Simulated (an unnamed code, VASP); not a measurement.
# C in VASP and in the unnamed code

```
C
1.0
     0.00000    3.55380   -3.55380
    -3.55380    0.00000   -3.55380
    -3.55380    3.55380    0.00000
C
15
Cartesian
  -3.5538 1.7769 -3.5538
  -1.7769 3.5538 -3.5538
  -1.7769 1.7769 -1.7769
  -5.3307 5.3307 -5.3307
  -5.3307 3.5538 -3.5538
  -3.5538 5.3307 -3.5538
  -3.5538 3.5538 -1.7769
  -2.6653 4.4422 -4.4422
  -2.6653 2.6653 -2.6653
  -4.4104 4.4104 -6.6160
  -4.4422 2.6653 -4.4422
  -4.4422 6.2191 -4.4422
  -4.4422 4.4422 -2.6653
  -6.2191 6.2191 -6.2191
  -6.2191 4.4422 -4.4422
```

Change from the starting cell: C vacancy; atom 10 moved -0.125 of the way to it and -0.350 Å across, host rigid.

Alike in both runs: task single point; functional PBEsol; k mesh 6 × 6 × 6; occupations gaussian, width 0.05 eV; no spin polarisation.

|  | VASP | unnamed code |
| --- | --- | --- |
| version | VASP 6.6.1 | unnamed code |
| potentials or method | VASP PAW PBE potentials, release 64 (C) | scalar-relativistic, plane waves, PAW |
| plane-wave cutoff (eV) | 520 | 420 |
| valence electrons in the cell | 60 | 60 |

The unnamed code gave:

* gap on the k mesh at the Fermi level (eV): none
* pressure (GPa): 1.8
* traceless stress, the component that is largest in VASP (GPa): 5.88
* rms of the force components (eV/Å): 2.042

What did VASP give for the same quantities?

gap on the k mesh at the Fermi level (eV): none; pressure (GPa): 2.9; traceless stress, the component that is largest in VASP (GPa): 5.99; rms of the force components (eV/Å): 2.047.

VASP's potentials were made for PBE, not for PBEsol, and the unnamed code warns of the same on its side. Atom by atom the forces differ by 0.016 eV/Å (rms over components). A gap of «none» marks a metal or a gap that the smearing closes. The functional is the same, so the differences come from potentials, cutoffs and numerics.

Run times:

|  | VASP | unnamed code |
| --- | --- | --- |
| wall time | not given | 18 s |
| run on | 1 core | 4 threads |
| processor | AMD EPYC 7R43 (Zen 3) | Arm Neoverse N1 |
| launch command | `mpirun -np 1 vasp_std > vasp.out` | `dft run input.yaml --threads 4 --pin off --max-ram 8192MiB --backend cpu --events-out ev --progress --plain --runs-dir out` |

Each time is that of a single run on a host shared with other jobs, which can slow it. A time includes anything else that the run computed. The unnamed code was a development build. These times show the scale of the cost.
